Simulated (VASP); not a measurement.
# HoNb3I (Pm-3m) in VASP: single point with PBE

Aim: the single point of HoNb3I with PBE.

Everything below comes from runs of VASP 6.6.1. Logs are shortened: lines on timing, memory, paths and dates and some standing lists are left out, and cuts for length are marked.

### 1 The cell of the first run

It takes space group Pm-3m (No. 221, cubic). Conventional cell: a = 5.035 Å, b = 5.035 Å, c = 5.035 Å, α = 90.00°, β = 90.00°, γ = 90.00°. Ho (site symmetry m-3m) has 6 Nb at 2.52 Å within 3.3 Å. Nb (site symmetry 4/mmm) has 2 Ho at 2.52 Å within 3.3 Å. I (site symmetry m-3m) has 12 Nb at 3.56 Å and 8 Ho at 4.36 Å within 4.7 Å.

### 2 Single point, PBE

File POSCAR:

```
HoNb3I
1.0
    5.0352891052      0.0000000000      0.0000000000
    0.0000000000      5.0352891052      0.0000000000
    0.0000000000      0.0000000000      5.0352891052
Ho Nb I
1 3 1
Direct
    0.0000000000      0.0000000000      0.0000000000
    0.5000000000      0.0000000000      0.0000000000
    0.0000000000      0.5000000000      0.0000000000
    0.0000000000      0.0000000000      0.5000000000
    0.5000000000      0.5000000000      0.5000000000
```

File INCAR.step1:

```
SYSTEM = HoNb3I
ALGO = Normal
EDIFF = 1E-6
ENCUT = 400
GGA = PE
GGA_COMPAT = .FALSE.
ISIF = 2
ISMEAR = 0
LASPH = .TRUE.
LCHARG = .TRUE.
LMAXMIX = 6
LORBIT = 11
LREAL = .FALSE.
LWAVE = .FALSE.
NBANDS = 36
NEDOS = 2001
NELM = 200
PREC = Accurate
SIGMA = 0.1
```

File KPOINTS.step1:

```
k-points
0
G
  8 8 8
  0 0 0
```

File INCAR.step2:

```
SYSTEM = HoNb3I
ALGO = Normal
EDIFF = 1E-6
ENCUT = 400
GGA = PE
GGA_COMPAT = .FALSE.
ICHARG = 11
ISIF = 2
ISMEAR = -5
LASPH = .TRUE.
LCHARG = .FALSE.
LMAXMIX = 6
LORBIT = 11
LREAL = .FALSE.
LWAVE = .FALSE.
NEDOS = 2001
NELM = 200
PREC = Accurate
SIGMA = 0.1
```

File KPOINTS.step2:

```
k-points
0
G
  12 12 12
  0 0 0
```

Potentials or basis: VASP PAW PBE potentials, release 64 (Ho_3, Nb_sv, I), 4f in core.

Launch:

```
cat potpaw_PBE.64/Ho_3/POTCAR potpaw_PBE.64/Nb_sv/POTCAR potpaw_PBE.64/I/POTCAR > POTCAR
cp INCAR.step1 INCAR
cp KPOINTS.step1 KPOINTS
mpirun -np 1 vasp_std > vasp.out
cp INCAR.step2 INCAR
cp KPOINTS.step2 KPOINTS
mpirun -np 1 vasp_std > vasp.out
```

OUTCAR:

```text
SYSTEM = HoNb3I
   EDIFF = 1E-6
   ENCUT = 400
   GGA = PE
   ICHARG = 11
   ISIF = 2
   ISMEAR = -5
   LASPH = .TRUE.
   LORBIT = 11
   LREAL = .FALSE.
   NELM = 200
   PREC = Accurate

 ion  position               nearest neighbor table
   1  0.000  0.000  0.000-   2 2.52   3 2.52   4 2.52   4 2.52   3 2.52   2 2.52
   2  0.500  0.000  0.000-   1 2.52   1 2.52
   3  0.000  0.500  0.000-   1 2.52   1 2.52
   4  0.000  0.000  0.500-   1 2.52   1 2.52
   5  0.500  0.500  0.500-

  LATTYP: Found a simple cubic cell.
 ALAT       =     5.0352891052

  Lattice vectors:

 A1 = (   5.0352891052,   0.0000000000,   0.0000000000)
 A2 = (   0.0000000000,   5.0352891052,   0.0000000000)
 A3 = (   0.0000000000,   0.0000000000,   5.0352891052)

Analysis of symmetry for initial positions (statically):
=====================================================================
 Subroutine PRICEL returns:
 Original cell was already a primitive cell.

 Routine SETGRP: Setting up the symmetry group for a
 simple cubic supercell.

 Subroutine GETGRP returns: Found 48 space group operations
 (whereof 48 operations were pure point group operations)
 out of a pool of 48 trial point group operations.

The static configuration has the point symmetry O_h .

Analysis of symmetry for dynamics (positions and initial velocities):
=====================================================================
 Subroutine PRICEL returns:
 Original cell was already a primitive cell.

 Routine SETGRP: Setting up the symmetry group for a
 simple cubic supercell.

 Subroutine GETGRP returns: Found 48 space group operations
 (whereof 48 operations were pure point group operations)
 out of a pool of 48 trial point group operations.

The dynamic configuration has the point symmetry O_h .

 Subroutine INISYM returns: Found 48 space group operations
 (whereof 48 operations are pure point group operations),
 and found     1 'primitive' translations

----------------------------------------------------------------------------------------

                                     Primitive cell

  volume of cell :     127.6654

  direct lattice vectors                    reciprocal lattice vectors
     5.035289105  0.000000000  0.000000000     0.198598329  0.000000000  0.000000000
     0.000000000  5.035289105  0.000000000     0.000000000  0.198598329  0.000000000
     0.000000000  0.000000000  5.035289105     0.000000000  0.000000000  0.198598329

  length of vectors
     5.035289105  5.035289105  5.035289105     0.198598329  0.198598329  0.198598329

  position of ions in fractional coordinates (direct lattice)
     0.000000000  0.000000000  0.000000000
     0.500000000  0.000000000  0.000000000
     0.000000000  0.500000000  0.000000000
     0.000000000  0.000000000  0.500000000
     0.500000000  0.500000000  0.500000000

  ion indices of the primitive-cell ions
   primitive index   ion index
                 1           1
                 2           2
                 3           3
                 4           4
                 5           5

----------------------------------------------------------------------------------------

 KPOINTS: k-points

Automatic generation of k-mesh.
 Grid dimensions read from file:
 generate k-points for:   12   12   12

 Generating k-lattice:

  Cartesian coordinates                     Fractional coordinates (reciprocal lattice)
     0.016549861  0.000000000  0.000000000     0.083333333  0.000000000  0.000000000
     0.000000000  0.016549861  0.000000000     0.000000000  0.083333333  0.000000000
     0.000000000  0.000000000  0.016549861     0.000000000  0.000000000  0.083333333

  Length of vectors
     0.016549861  0.016549861  0.016549861

  Shift w.r.t. Gamma in fractional coordinates (k-lattice)
     0.000000000  0.000000000  0.000000000

 TETIRR: Found    854 inequivalent tetrahedra from    10368

 Subroutine IBZKPT returns following result:
 ===========================================

 Found     84 irreducible k-points:

 Following reciprocal coordinates:
            Coordinates               Weight
  0.000000  0.000000  0.000000      1.000000
  0.083333  0.000000  0.000000      6.000000
  0.166667  0.000000  0.000000      6.000000
  0.250000  0.000000  0.000000      6.000000
  0.333333  0.000000  0.000000      6.000000
  0.416667  0.000000  0.000000      6.000000
[... 16 lines left out ...]
  0.333333  0.333333  0.000000     12.000000
  0.416667  0.333333  0.000000     24.000000
 [... further k-points ...]
   k-points           NKPTS =     84   k-points in BZ     NKDIM =     84   number of bands    NBANDS=     33
   number of dos      NEDOS =   2001   number of ions     NIONS =      5
   total plane-waves  NPLWV =  46656
   dimension x,y,z NGX =    36 NGY =   36 NGZ =   36
   dimension x,y,z NGXF=    72 NGYF=   72 NGZF=   72
   ions per type =               1   3   1
   NGX,Y,Z   is equivalent  to a cutoff of  11.89, 11.89, 11.89 a.u.
   NGXF,Y,Z  is equivalent  to a cutoff of  23.77, 23.77, 23.77 a.u.
 SYSTEM =  HoNb3I
   PREC   = accura    normal or accurate (medium, high low for compatibility)
   ISTART =      0    job   : 0-new  1-cont  2-samecut
   ICHARG =     11    charge: 1-file 2-atom 10-const
   ISPIN  =      1    spin polarized calculation?
   LNONCOLLINEAR =      F non collinear calculations
   LSORBIT =      F    spin-orbit coupling
   LASPH  =      T    aspherical Exc in radial PAW
   ENCUT  =  400.0 eV  29.40 Ry    5.42 a.u.   8.21  8.21  8.21*2*pi/ulx,y,z
   NELM   =    200;   NELMIN=  2; NELMDL=  0     # of ELM steps
   EDIFF  = 0.1E-05   stopping-criterion for ELM
   LREAL  =      F    real-space projection
   EDIFFG = 0.1E-04   stopping-criterion for IOM
   NSW    =      0    number of steps for IOM
   IBRION =     -1    ionic relax: 0-MD 1-quasi-New 2-CG
   NFREE  =      0    steps in history (QN), initial steepest desc. (CG)
   ISIF   =      2    stress and relaxation
   ISYM   =      2    0-nonsym 1-usesym 2-fastsym
   POTIM  = 0.5000    time-step for ionic-motion
   TEBEG  =    0.0;   TEEND  =   0.0 temperature during run
   PSTRESS=    0.0 pullay stress
   NELECT =      55.0000    total number of electrons
   NUPDOWN=      -1.0000    fix difference up-down
   EMIN   =  10.00;   EMAX   =-10.00  energy-range for DOS
   EFERMI =   0.00;   METHOD = LEGACY
   ISMEAR =    -5;   SIGMA  =   0.10  broadening in eV -4-tet -1-fermi 0-gaus
   EFERMI_NEDOS =   21; number of points for ismear=-14 and -15
   IALGO  =     38    algorithm
   IMIX   =      4    mixing-type and parameters
     AMIX     =   0.40;   BMIX     =  1.00
     AMIX_MAG =   1.60;   BMIX_MAG =  1.00
  volume/ion in A,a.u.               =      25.53       172.31
  Fermi-wavevector in a.u.,A,eV,Ry     =   1.236435  2.336523 20.800202  1.528772
  Thomas-Fermi vector in A             =   2.371044
   LORBIT       =     11    0 simple, 1 ext, 2 COOP (PROOUT), +10 PAW based schemes
   GGA     = PE    functional components
   LHFCALC =     F    Hartree Fock is set to
   AEXX    =    0.0000 exact exchange contribution
   IVDW    =     0    specifies the selected vdW correction
   LEPSILON=     F    determine dielectric tensor
   LRPA    =     F    only Hartree local field effects (RPA)
 non-spin polarized calculation
 Fermi weights with tetrahedron method with Bloechl corrections
  energy-cutoff  :      400.00
  volume of cell :      127.67
 maximum number of plane-waves:      2360
 NGX is ok and might be reduce to    36

 number of electron      55.0000007 magnetization

 Free energy of the ion-electron system (eV)
  ---------------------------------------------------
  ext. energy  EPLUGINS =         0.00000000
  ---------------------------------------------------
  free energy    TOTEN  =       -26.49422566 eV

  energy without entropy =      -26.49422566  energy(sigma->0) =      -26.49422566

 E-fermi :   7.0462     XC(G=0): -10.5332

 val. band max:        7.1157431609   @ k =   0.4167   0.4167   0.1667
 cond. band min:       7.0061184908   @ k =   0.4167   0.1667   0.0000
 fundamental gap:     -0.1096246701
 Fermi energy:         7.0461859221

 k-point     1 :       0.0000    0.0000    0.0000
  band No.  band energies     occupation
      1     -48.1219      2.00000
      2     -48.1008      2.00000
      3     -48.1008      2.00000
      4     -24.4929      2.00000
      5     -24.4929      2.00000
      6     -24.4929      2.00000
[... 25 lines left out ...]
     32       9.1906      0.00000
     33       9.2073      0.00000

 k-point     2 :       0.0833    0.0000    0.0000
  band No.  band energies     occupation
      1     -48.1219      2.00000
      2     -48.1018      2.00000
      3     -48.1008      2.00000
      4     -24.4914      2.00000
      5     -24.4914      2.00000
      6     -24.4778      2.00000
[... 25 lines left out ...]
     32       9.0613      0.00000
     33       9.0895      0.00000
[... 754 lines left out ...]
     32       8.1969      0.00000
     33       8.3512      0.00000

 k-point    24 :       0.4167    0.3333    0.0000
  band No.  band energies     occupation
      1     -48.1238      2.00000
      2     -48.1203      2.00000
      3     -48.1067      2.00000
      4     -24.4526      2.00000
      5     -24.3048      2.00000
      6     -24.2783      2.00000
[... 25 lines left out ...]
     32       8.0992      0.00000
     33       8.3512      0.00000

 [... further k-points ...]

------------------------ aborting loop because EDIFF is reached ----------------------------------------

  FORCE on cell =-STRESS in cart. coord.  units (eV):
  Direction    XX          YY          ZZ          XY          YZ          ZX
  --------------------------------------------------------------------------------------
  -------------------------------------------------------------------------------------
  Total        0.8496521      0.8496521      0.8496521      0.0000000     -0.0000000      0.0000000
  in kB       10.6629778     10.6629778     10.6629778      0.0000000     -0.0000000      0.0000000
  external PRESSURE =      10.6629778 kB  Pullay stress =       0.0000000 kB

 VOLUME and BASIS-vectors are now :
 -----------------------------------------------------------------------------
  energy-cutoff  :      400.00
  volume of cell :      127.67
      direct lattice vectors                 reciprocal lattice vectors
     5.035289105  0.000000000  0.000000000     0.198598329  0.000000000  0.000000000
     0.000000000  5.035289105  0.000000000     0.000000000  0.198598329  0.000000000
     0.000000000  0.000000000  5.035289105     0.000000000  0.000000000  0.198598329

 POSITION                                       TOTAL-FORCE (eV/Angst)
 -----------------------------------------------------------------------------------
      0.00000      0.00000      0.00000         0.000000      0.000000      0.000000
      2.51764      0.00000      0.00000         0.000000      0.000000      0.000000
      0.00000      2.51764      0.00000         0.000000      0.000000      0.000000
      0.00000      0.00000      2.51764         0.000000      0.000000      0.000000
      2.51764      2.51764      2.51764         0.000000      0.000000      0.000000
 -----------------------------------------------------------------------------------
    total drift:                                0.000000      0.000000     -0.000000

  FREE ENERGIE OF THE ION-ELECTRON SYSTEM (eV)
  ---------------------------------------------------
  free  energy   TOTEN  =       -26.4942256604 eV

  energy  without entropy=      -26.4942256604  energy(sigma->0) =      -26.49422566

 total charge

# of ion       s       p       d       tot
------------------------------------------
    1        0.727   6.685   2.849  10.261
    2        2.167   5.927   2.608  10.702
    3        2.167   5.927   2.608  10.702
    4        2.167   5.927   2.608  10.702
    5        1.592   2.465   0.053   4.110
--------------------------------------------------
tot          8.819  26.929  10.728  46.476
```

Run time: 9.7 min. Hardware: 1 thread of Intel Xeon Platinum 8259CL at 2.50GHz (Skylake/Cascade Lake), shared host; peak memory 0.36 GiB.

What came out:

* Valence electrons inside the program's atomic spheres: Ho 10.26; Nb 10.70; I 4.11

Caveat: spin-orbit coupling is left out, which moves the levels of the heavy elements; the 4f electrons are frozen in the core, so they carry no moment and show no levels; an odd number of electrons without spin polarisation forces a metal; a magnetic or distorted state may lie lower; the run has no spin polarisation.
